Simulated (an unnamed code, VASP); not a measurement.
## One calculation of ZnO, two programs

Contents of POSCAR:

```
ZnO
1.0
    3.4940166523      0.0000000000      0.0000000000
   -1.7470083261      3.0259071821      0.0000000000
    0.0000000000      0.0000000000      5.4198726682
Zn O
2 2
Direct
    0.3333333333      0.6666666667      0.0012360734
    0.6666666667      0.3333333333      0.5012360734
    0.3333333333      0.6666666667      0.3808639266
    0.6666666667      0.3333333333      0.8808639266
```

Contents of INCAR.step1:

```
SYSTEM = ZnO
  PREC = Accurate
  ENCUT = 520
  ISMEAR = 0
  SIGMA = 0.05
  LREAL = .FALSE.
  LASPH = .TRUE.
  NELM = 80
  NBANDS = 26
  GGA = PE
  ALGO = Normal
  EDIFF = 1E-4
  LWAVE = .TRUE.
  LCHARG = .FALSE.
```

The input INCAR.step2:

```
SYSTEM = ZnO
  PREC = Accurate
  ENCUT = 520
  EDIFF = 1E-6
  ISMEAR = 0
  SIGMA = 0.05
  LREAL = .FALSE.
  LASPH = .TRUE.
  NELM = 80
  ALGO = Normal
  ISIF = 2
  LWAVE = .FALSE.
  LCHARG = .TRUE.
  METAGGA = R2SCAN
  LMIXTAU = .TRUE.
  LELF = .TRUE.
  LVHAR = .TRUE.
  NBANDS = 26
  ISTART = 1
```

The input KPOINTS:

```
regular mesh
0
G
  12 12 6
  0 0 0
```

Input for the unnamed code:

```yaml
crystal:
  lattice:
    - [3.4940166523, 0.0, 0.0]
    - [-1.7470083261, 3.0259071821, 0.0]
    - [0.0, 0.0, 5.4198726682]
  atoms:
    - { symbol: Zn, position: [0.3333333333, 0.6666666667, 0.0012360734] }
    - { symbol: Zn, position: [0.6666666667, 0.3333333333, 0.5012360734] }
    - { symbol: O, position: [0.3333333333, 0.6666666667, 0.3808639266] }
    - { symbol: O, position: [0.6666666667, 0.3333333333, 0.8808639266] }
basis:
  ecutwfc: 500
kpoints:
  mp_grid: { grid: [12, 12, 6] }
hamiltonian:
  xc: r2scan
scf:
  occupations: { method: gaussian, width: 0.05 }
output:
  forces: true
  stress: true
  eigenvalues: true
```

Change from the starting cell: strain +0.080 along x and y, +0.040 along z, atoms carried along.

Alike in both runs: task single point; functional r2SCAN; k mesh 12 × 12 × 6; occupations gaussian, width 0.05 eV; no spin polarisation.

|  | VASP | unnamed code |
| --- | --- | --- |
| version | VASP 6.6.1 | unnamed code |
| potentials or method | VASP PAW PBE potentials, release 64 (Zn, O) | scalar-relativistic, plane waves, PAW |
| plane-wave cutoff (eV) | 520 | 500 |
| valence electrons in the cell | 36 | 36 |

```tsv
	VASP	unnamed code	unnamed code less VASP
gap on the k mesh at the Fermi level (eV)	0.93	0.94	+0.011
least direct gap on the mesh (eV)	0.93	0.94	+0.011
pressure (GPa)	-18.4	-18.8	-0.44
traceless stress, the component that is largest in VASP (GPa)	3.04	2.91	-0.129
rms of the force components (eV/Å)	0.034	0.031	-0.0029
```

VASP's potentials were made for PBE, not for r2SCAN. Atom by atom the forces differ by 0.003 eV/Å (rms over components).

Run times:

- unnamed code: 19 s of wall time on 2 threads of an Arm Neoverse N1, started by `dft run input.yaml --threads 2 --pin off --max-ram 5120MiB --backend cpu --events-out ev --progress --plain --runs-dir out`.

Each run was timed once on a shared host, so it is rough. A time includes anything else that the run computed. The unnamed code was a development build.
